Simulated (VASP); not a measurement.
# AcTe (Fm-3m) in VASP: a series of runs, part 2 of 2

VASP 6.6.1.

### 3 Single point, PBEsol (34.52 Å³/atom)

This run uses another cell than the first one, of 34.52 Å³/atom.

File INCAR:

```
PREC = Accurate
ENCUT = 500
EDIFF = 1E-6
ISMEAR = 0
SIGMA = 0.05
LREAL = F
LASPH = T
NELM = 200
ALGO = Normal
ISIF = 2
LWAVE = F
LCHARG = T
GGA = PS
LELF = T
LVHAR = T
NBANDS = 16
GGA_COMPAT = F
LMAXMIX = 6
```

File KPOINTS:

```
regular mesh
0
Gamma
  8 8 8
```

File POSCAR:

```
AcTe
1.0
    0.0000000000      3.2558924209      3.2558924209
    3.2558924209      0.0000000000      3.2558924209
    3.2558924209      3.2558924209      0.0000000000
Ac Te
1 1
Direct
    0.5000000000      0.5000000000      0.5000000000
    0.0000000000      0.0000000000      0.0000000000
```

Potentials or basis: VASP PAW PBE potentials, release 64 (Ac, Te).

The run is started by

```sh
$ cat potpaw_PBE.64/Ac/POTCAR potpaw_PBE.64/Te/POTCAR > POTCAR
$ mpirun -np 1 vasp_std > vasp.out
```

OUTCAR:

```text
PREC = Accurate
   ENCUT = 500
   EDIFF = 1E-6
   ISMEAR = 0
   LREAL = F
   LASPH = T
   NELM = 200
   ISIF = 2
   GGA = PS

 ion  position               nearest neighbor table
   1  0.500  0.500  0.500-   2 3.26   2 3.26   2 3.26   2 3.26   2 3.26   2 3.26
   2  0.000  0.000  0.000-   1 3.26   1 3.26   1 3.26   1 3.26   1 3.26   1 3.26

  LATTYP: Found a face centered cubic cell.
 ALAT       =     6.5117848418

  Lattice vectors:

 A1 = (   0.0000000000,   3.2558924209,   3.2558924209)
 A2 = (   3.2558924209,   0.0000000000,   3.2558924209)
 A3 = (   3.2558924209,   3.2558924209,   0.0000000000)

Analysis of symmetry for initial positions (statically):
=====================================================================
 Subroutine PRICEL returns:
 Original cell was already a primitive cell.

 Routine SETGRP: Setting up the symmetry group for a
 face centered cubic supercell.

 Subroutine GETGRP returns: Found 48 space group operations
 (whereof 48 operations were pure point group operations)
 out of a pool of 48 trial point group operations.

[... 160 lines left out ...]

  energy without entropy =      -11.01752449  energy(sigma->0) =      -11.01828694

 E-fermi :   7.8448     XC(G=0):  -9.8852

 val. band max:        7.8237972837   @ k =   0.3750   0.1250   0.0000
 cond. band min:       7.8787519081   @ k =   0.0000   0.0000   0.0000
 fundamental gap:      0.0549546244
 Fermi energy:         7.8448427843

 k-point     1 :       0.0000    0.0000    0.0000
  band No.  band energies     occupation
      1     -28.0270      2.00000
      2      -7.7397      2.00000
      3      -7.7397      2.00000
      4      -7.7397      2.00000
      5      -4.7104      2.00000
      6       5.3039      2.00000
[... 433 lines left out ...]
      3      -7.9164      2.00000
      4      -7.8223      2.00000
      5      -3.5425      2.00000
      6       2.8718      2.00000
[... 8 lines left out ...]
     15      12.2203      0.00000
     16      12.3517      0.00000

 [... further k-points ...]

------------------------ aborting loop because EDIFF is reached ----------------------------------------

  FORCE on cell =-STRESS in cart. coord.  units (eV):
  Direction    XX          YY          ZZ          XY          YZ          ZX
  --------------------------------------------------------------------------------------
  -------------------------------------------------------------------------------------
  Total        1.1526941      1.1526941      1.1526941     -0.0000000      0.0000000     -0.0000000
  in kB       26.7537409     26.7537409     26.7537409     -0.0000000      0.0000000     -0.0000000
  external PRESSURE =      26.7537409 kB  Pullay stress =       0.0000000 kB

 VOLUME and BASIS-vectors are now :
 -----------------------------------------------------------------------------
  energy-cutoff  :      500.00
  volume of cell :       69.03
      direct lattice vectors                 reciprocal lattice vectors
     0.000000000  3.255892421  3.255892421    -0.153567727  0.153567727  0.153567727
     3.255892421  0.000000000  3.255892421     0.153567727 -0.153567727  0.153567727
     3.255892421  3.255892421  0.000000000     0.153567727  0.153567727 -0.153567727

 POSITION                                       TOTAL-FORCE (eV/Angst)
 -----------------------------------------------------------------------------------
      3.25589      3.25589      3.25589         0.000000      0.000000     -0.000000
      0.00000      0.00000      0.00000        -0.000000     -0.000000      0.000000
 -----------------------------------------------------------------------------------
    total drift:                                0.000000      0.000000      0.000000

  FREE ENERGIE OF THE ION-ELECTRON SYSTEM (eV)
  ---------------------------------------------------
  free  energy   TOTEN  =       -11.0190493990 eV

  energy  without entropy=      -11.0175244894  energy(sigma->0) =      -11.01828694
```

stdout:

```text
POSCAR found type information on POSCAR AcTe
 POSCAR found :  2 types and       2 ions
 scaLAPACK will be used
 -----------------------------------------------------------------------------
|                                                                             |
|                                                                             |
|     You enforced a specific xc type in the INCAR file but a different       |
|     I HOPE YOU KNOW WHAT YOU ARE DOING!                                     |
|                                                                             |
 -----------------------------------------------------------------------------

 LDA part: xc-table for (Slater+PW92), standard interpolation
 POSCAR, INCAR and KPOINTS ok, starting setup
 FFT: planning ... GRIDC
 FFT: planning ... GRID_SOFT
 FFT: planning ... GRID
 WAVECAR not read
 entering main loop
```

Wall time 21 s (1 thread of Intel Xeon 6975P-C (Granite Rapids), shared host); peak memory 0.23 GiB.

Results:

```
Free energy            : -11.0190 eV
Pressure               : 2.7 GPa
Band gap on the k mesh : zero (an odd number of electrons rules out a gap without spin polarisation)
```

Caveat: the PAW data sets were made with another functional, which shifts forces and pressure a little; spin-orbit coupling is left out, which moves the levels of the heavy elements; an odd number of electrons without spin polarisation forces a metal; a magnetic or distorted state may lie lower.

### 4 Single point, PBEsol (35.23 Å³/atom)

This run uses another cell than the first one, of 35.23 Å³/atom.

File INCAR:

```
SYSTEM = AcTe
ALGO     = Normal         ! electronic algorithm
EDIFF    = 1E-6           ! SCF threshold, eV
ENCUT    = 500            ! plane-wave cutoff, eV
GGA      = PS             ! functional
GGA_COMPAT= .FALSE.      
ISIF     = 2              ! what is computed and relaxed
ISMEAR   = 0              ! smearing method
LASPH    = .TRUE.         ! aspherical terms in the spheres
LCHARG   = .TRUE.         ! write CHGCAR
LELF     = .TRUE.         ! ELF
LMAXMIX  = 6              ! l up to which the mixer works
LREAL    = .FALSE.        ! projectors in reciprocal space
LVHAR    = .TRUE.       
LWAVE    = .FALSE.        ! write WAVECAR
NBANDS   = 16             ! bands
NELM     = 200            ! most SCF steps
PREC     = Accurate       ! precision mode
SIGMA    = 0.05           ! smearing width, eV
```

File KPOINTS:

```
k-points
0
G
  8 8 8
  0 0 0
```

File POSCAR:

```
AcTe
1.0
    0.0000000000      3.2783475610      3.2783475610
    3.2783475610      0.0000000000      3.2783475610
    3.2783475610      3.2783475610      0.0000000000
Ac Te
1 1
Direct
    0.5000000000      0.5000000000      0.5000000000
    0.0000000000      0.0000000000      0.0000000000
```

Potentials or basis: VASP PAW PBE potentials, release 64 (Ac, Te).

The run is started by

```sh
$ cat potpaw_PBE.64/Ac/POTCAR potpaw_PBE.64/Te/POTCAR > POTCAR
$ mpirun -np 1 vasp_std > vasp.out
```

OUTCAR:

```text
SYSTEM = AcTe
   EDIFF = 1E-6
   ENCUT = 500
   GGA = PS
   ISIF = 2
   ISMEAR = 0
   LASPH = .TRUE.
   LREAL = .FALSE.
   NELM = 200
   PREC = Accurate

 ion  position               nearest neighbor table
   1  0.500  0.500  0.500-   2 3.28   2 3.28   2 3.28   2 3.28   2 3.28   2 3.28
   2  0.000  0.000  0.000-   1 3.28   1 3.28   1 3.28   1 3.28   1 3.28   1 3.28

  LATTYP: Found a face centered cubic cell.
 ALAT       =     6.5566951220

  Lattice vectors:

 A1 = (   0.0000000000,   3.2783475610,   3.2783475610)
 A2 = (   3.2783475610,   0.0000000000,   3.2783475610)
 A3 = (   3.2783475610,   3.2783475610,   0.0000000000)

Analysis of symmetry for initial positions (statically):
=====================================================================
 Subroutine PRICEL returns:
 Original cell was already a primitive cell.

 Routine SETGRP: Setting up the symmetry group for a
 face centered cubic supercell.

 Subroutine GETGRP returns: Found 48 space group operations
 (whereof 48 operations were pure point group operations)
 out of a pool of 48 trial point group operations.

The static configuration has the point symmetry O_h .

Analysis of symmetry for dynamics (positions and initial velocities):
=====================================================================
 Subroutine PRICEL returns:
 Original cell was already a primitive cell.

 Routine SETGRP: Setting up the symmetry group for a
 face centered cubic supercell.

 Subroutine GETGRP returns: Found 48 space group operations
 (whereof 48 operations were pure point group operations)
 out of a pool of 48 trial point group operations.

The dynamic configuration has the point symmetry O_h .

 Subroutine INISYM returns: Found 48 space group operations
 (whereof 48 operations are pure point group operations),
 and found     1 'primitive' translations

----------------------------------------------------------------------------------------

                                     Primitive cell

  volume of cell :      70.4685

  direct lattice vectors                    reciprocal lattice vectors
     0.000000000  3.278347561  3.278347561    -0.152515861  0.152515861  0.152515861
     3.278347561  0.000000000  3.278347561     0.152515861 -0.152515861  0.152515861
     3.278347561  3.278347561  0.000000000     0.152515861  0.152515861 -0.152515861

  length of vectors
     4.636283583  4.636283583  4.636283583     0.264165220  0.264165220  0.264165220

  position of ions in fractional coordinates (direct lattice)
     0.500000000  0.500000000  0.500000000
     0.000000000  0.000000000  0.000000000

  ion indices of the primitive-cell ions
   primitive index   ion index
                 1           1
                 2           2

----------------------------------------------------------------------------------------

 KPOINTS: k-points

Automatic generation of k-mesh.
 Grid dimensions read from file:
 generate k-points for:    8    8    8

 Generating k-lattice:

  Cartesian coordinates                     Fractional coordinates (reciprocal lattice)
    -0.019064483  0.019064483  0.019064483     0.125000000  0.000000000  0.000000000
     0.019064483 -0.019064483  0.019064483     0.000000000  0.125000000  0.000000000
     0.019064483  0.019064483 -0.019064483     0.000000000  0.000000000  0.125000000

  Length of vectors
     0.033020652  0.033020652  0.033020652

  Shift w.r.t. Gamma in fractional coordinates (k-lattice)
     0.000000000  0.000000000  0.000000000

 Subroutine IBZKPT returns following result:
 ===========================================

 Found     29 irreducible k-points:

 Following reciprocal coordinates:
            Coordinates               Weight
  0.000000  0.000000  0.000000      1.000000
  0.125000  0.000000  0.000000      8.000000
  0.250000  0.000000  0.000000      8.000000
  0.375000  0.000000  0.000000      8.000000
  0.500000  0.000000  0.000000      4.000000
  0.125000  0.125000  0.000000      6.000000
[... 16 lines left out ...]
  0.500000  0.250000  0.125000     48.000000
 -0.375000  0.250000  0.125000     24.000000
 [... further k-points ...]
   k-points           NKPTS =     29   k-points in BZ     NKDIM =     29   number of bands    NBANDS=     16
   number of dos      NEDOS =    301   number of ions     NIONS =      2
   total plane-waves  NPLWV =  46656
   dimension x,y,z NGX =    36 NGY =   36 NGZ =   36
   dimension x,y,z NGXF=    72 NGYF=   72 NGZF=   72
   ions per type =               1   1
   NGX,Y,Z   is equivalent  to a cutoff of  12.91, 12.91, 12.91 a.u.
   NGXF,Y,Z  is equivalent  to a cutoff of  25.82, 25.82, 25.82 a.u.
 SYSTEM =  AcTe
   PREC   = accura    normal or accurate (medium, high low for compatibility)
   ISTART =      0    job   : 0-new  1-cont  2-samecut
   ICHARG =      2    charge: 1-file 2-atom 10-const
   ISPIN  =      1    spin polarized calculation?
   LNONCOLLINEAR =      F non collinear calculations
   LSORBIT =      F    spin-orbit coupling
   LASPH  =      T    aspherical Exc in radial PAW
   ENCUT  =  500.0 eV  36.75 Ry    6.06 a.u.   8.45  8.45  8.45*2*pi/ulx,y,z
   NELM   =    200;   NELMIN=  2; NELMDL= -5     # of ELM steps
   EDIFF  = 0.1E-05   stopping-criterion for ELM
   LREAL  =      F    real-space projection
   EDIFFG = 0.1E-04   stopping-criterion for IOM
   NSW    =      0    number of steps for IOM
   IBRION =     -1    ionic relax: 0-MD 1-quasi-New 2-CG
   NFREE  =      0    steps in history (QN), initial steepest desc. (CG)
   ISIF   =      2    stress and relaxation
   ISYM   =      2    0-nonsym 1-usesym 2-fastsym
   POTIM  = 0.5000    time-step for ionic-motion
   TEBEG  =    0.0;   TEEND  =   0.0 temperature during run
   PSTRESS=    0.0 pullay stress
   NELECT =      17.0000    total number of electrons
   NUPDOWN=      -1.0000    fix difference up-down
   EMIN   =  10.00;   EMAX   =-10.00  energy-range for DOS
[... 5 lines left out ...]
     AMIX     =   0.40;   BMIX     =  1.00
     AMIX_MAG =   1.60;   BMIX_MAG =  1.00
  volume/ion in A,a.u.               =      35.23       237.77
  Fermi-wavevector in a.u.,A,eV,Ry     =   1.019122  1.925861 14.131140  1.038609
  Thomas-Fermi vector in A             =   2.152618
   LORBIT       =      0    0 simple, 1 ext, 2 COOP (PROOUT), +10 PAW based schemes
   GGA     = PS    functional components
   LHFCALC =     F    Hartree Fock is set to
   AEXX    =    0.0000 exact exchange contribution
   IVDW    =     0    specifies the selected vdW correction
   LEPSILON=     F    determine dielectric tensor
   LRPA    =     F    only Hartree local field effects (RPA)
 non-spin polarized calculation
 Gauss-broadening in eV      SIGMA  =   0.05
  energy-cutoff  :      500.00
  volume of cell :       70.47
 maximum number of plane-waves:      1812
 NGX is ok and might be reduce to    36
   NGX = 17   NGY = 17   NGZ = 17

 number of electron      17.0000000 magnetization

 Free energy of the ion-electron system (eV)
  ---------------------------------------------------
  ext. energy  EPLUGINS =         0.00000000
  ---------------------------------------------------
  free energy    TOTEN  =       -11.03680122 eV

  energy without entropy =      -11.03523962  energy(sigma->0) =      -11.03602042

 E-fermi :   7.6678     XC(G=0):  -9.7953

 val. band max:        7.6474634002   @ k =   0.3750   0.1250   0.0000
 cond. band min:       7.7014711795   @ k =   0.1250   0.0000   0.0000
 fundamental gap:      0.0540077793
 Fermi energy:         7.6677946542

 k-point     1 :       0.0000    0.0000    0.0000
  band No.  band energies     occupation
      1     -28.2862      2.00000
      2      -7.9866      2.00000
      3      -7.9866      2.00000
      4      -7.9866      2.00000
      5      -4.8492      2.00000
      6       5.1105      2.00000
[... 8 lines left out ...]
     15      10.2073      0.00000
     16      12.7215      0.00000
[... 419 lines left out ...]
 k-point    24 :      -0.3750    0.2500    0.1250
  band No.  band energies     occupation
      1     -28.2680      2.00000
      2      -8.5923      2.00000
      3      -8.1497      2.00000
      4      -8.0632      2.00000
      5      -3.7529      2.00000
      6       2.7239      2.00000
[... 8 lines left out ...]
     15      11.9499      0.00000
     16      12.0871      0.00000

 [... further k-points ...]

------------------------ aborting loop because EDIFF is reached ----------------------------------------

  FORCE on cell =-STRESS in cart. coord.  units (eV):
  Direction    XX          YY          ZZ          XY          YZ          ZX
  --------------------------------------------------------------------------------------
  -------------------------------------------------------------------------------------
  Total        0.5617893      0.5617893      0.5617893     -0.0000000     -0.0000000      0.0000000
  in kB       12.7728874     12.7728874     12.7728874     -0.0000000     -0.0000000      0.0000000
  external PRESSURE =      12.7728874 kB  Pullay stress =       0.0000000 kB

 VOLUME and BASIS-vectors are now :
 -----------------------------------------------------------------------------
  energy-cutoff  :      500.00
  volume of cell :       70.47
      direct lattice vectors                 reciprocal lattice vectors
     0.000000000  3.278347561  3.278347561    -0.152515861  0.152515861  0.152515861
     3.278347561  0.000000000  3.278347561     0.152515861 -0.152515861  0.152515861
     3.278347561  3.278347561  0.000000000     0.152515861  0.152515861 -0.152515861

 POSITION                                       TOTAL-FORCE (eV/Angst)
 -----------------------------------------------------------------------------------
      3.27835      3.27835      3.27835         0.000000      0.000000     -0.000000
      0.00000      0.00000      0.00000        -0.000000     -0.000000      0.000000
 -----------------------------------------------------------------------------------
    total drift:                                0.000000      0.000000      0.000000

  FREE ENERGIE OF THE ION-ELECTRON SYSTEM (eV)
  ---------------------------------------------------
  free  energy   TOTEN  =       -11.0368012198 eV

  energy  without entropy=      -11.0352396159  energy(sigma->0) =      -11.03602042
```

Run time: 19 s. Hardware: 1 thread of Intel Xeon 6975P-C (Granite Rapids), shared host; peak memory 0.23 GiB.

What came out:

```yaml
Free_energy: -11.0368 eV
Pressure: 1.3 GPa
Band_gap_on_the_k_mesh: zero (an odd number of electrons rules out a gap without spin polarisation)
```

Caveat: the PAW data sets were made with another functional, which shifts forces and pressure a little; spin-orbit coupling is left out, which moves the levels of the heavy elements; an odd number of electrons without spin polarisation forces a metal; a magnetic or distorted state may lie lower.

### 5 The runs side by side

```csv
cell,k mesh,gap on the mesh (eV),pressure (GPa)
"a = 4.966 Å, angles 60.0°, 2 atoms",6 × 6 × 6,none,-7.0
"a = 4.605 Å, angles 60.0°, 2 atoms",8 × 8 × 8,none,2.7
"a = 4.636 Å, angles 60.0°, 2 atoms",8 × 8 × 8,none,1.3
```

Alike in all rows: task single point; level PBEsol; potentials or basis VASP PAW PBE potentials, release 64 (Ac, Te); no spin polarisation; cutoff (eV) 500; smearing gaussian 0.05 eV.

Caveats: the PAW data sets were made with another functional, which shifts forces and pressure a little; spin-orbit coupling is left out, which moves the levels of the heavy elements; an odd number of electrons without spin polarisation forces a metal; a magnetic or distorted state may lie lower; the cell stands under tension (at least some runs).

Total energies depend on the potentials used, so only differences within one code and one set of settings carry meaning.

The gap in the log of VASP goes by the Fermi energy; the results here count the filled bands.